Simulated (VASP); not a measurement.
Input of a VASP 6.6.1 run:

Contents of INCAR:

```
SYSTEM = Ti12B
  PREC = Accurate
  ENCUT = 520
  EDIFF = 1E-6
  ISMEAR = 0
  SIGMA = 0.1
  LREAL = .FALSE.
  LASPH = .TRUE.
  NELM = 60
  ALGO = Normal
  ISIF = 2
  LWAVE = .FALSE.
  LCHARG = .FALSE.
  LDIPOL = .TRUE.
  IDIPOL = 3
  DIPOL = 0.5 0.5 0.325
  GGA = CA
  IBRION = 2
  NSW = 36
  EDIFFG = -0.025
  KPAR = 4
```

File KPOINTS:

```
Automatic mesh
0
G
  6 6 1
  0 0 0
```

Contents of POSCAR:

```
Ti12B
1.0
    5.6584013780      0.0000000000      0.0000000000
   -2.8292006890      4.9003193382      0.0000000000
    0.0000000000      0.0000000000     19.8826493670
Ti B
12 1
Selective dynamics
Direct
    0.3333333333      0.1666666667      0.2011804326  F F F
    0.3333333333      0.6666666667      0.2011804326  F F F
    0.8333333333      0.1666666667      0.2011804326  F F F
    0.8333333333      0.6666666667      0.2011804326  F F F
    0.1666666667      0.3333333333      0.3113966117  F F F
    0.1666666667      0.8333333333      0.3113966117  F F F
    0.6666666667      0.3333333333      0.3113966117  F F F
    0.6666666667      0.8333333333      0.3113966117  F F F
    0.0000000000      0.0000000000      0.4216062564  F F F
    0.0000000000      0.5000000000      0.4216062564  F F F
    0.5000000000      0.0000000000      0.4216062564  F F F
    0.5000000000      0.5000000000      0.4216062564  F F F
    0.1666666667      0.3333333333      0.4879957991  F F T
```

Potentials or basis: VASP PAW LDA potentials, release 64 (Ti_sv, B).

Launch:

```sh
$ cat potpaw_LDA.64/Ti_sv/POTCAR potpaw_LDA.64/B/POTCAR > POTCAR
$ mpirun -np 4 vasp_std > vasp.out
```

Predict the band gap on the k mesh.

zero (an odd number of electrons rules out a gap without spin polarisation).

What does it give for the energy gained by relaxing?

0.0 meV/atom.

Final structure:
```
Ti B
1.0
     5.65840    0.00000    0.00000
    -2.82920    4.90032    0.00000
     0.00000    0.00000   19.88265
Ti B
12 1
Direct
  0.33333 0.16667 0.20118
  0.33333 0.66667 0.20118
  0.83333 0.16667 0.20118
  0.83333 0.66667 0.20118
  0.16667 0.33333 0.31140
  0.16667 0.83333 0.31140
  0.66667 0.33333 0.31140
  0.66667 0.83333 0.31140
  0.00000 0.00000 0.42161
  0.00000 0.50000 0.42161
  0.50000 0.00000 0.42161
  0.50000 0.50000 0.42161
  0.16667 0.33333 0.48791
```

Cost: the LDA relaxation behind this (13 atoms in its input) took 3.9 min (wall time) on 4 MPI ranks of Intel Xeon 6975P-C (Granite Rapids). The host was shared, so the time is rough.
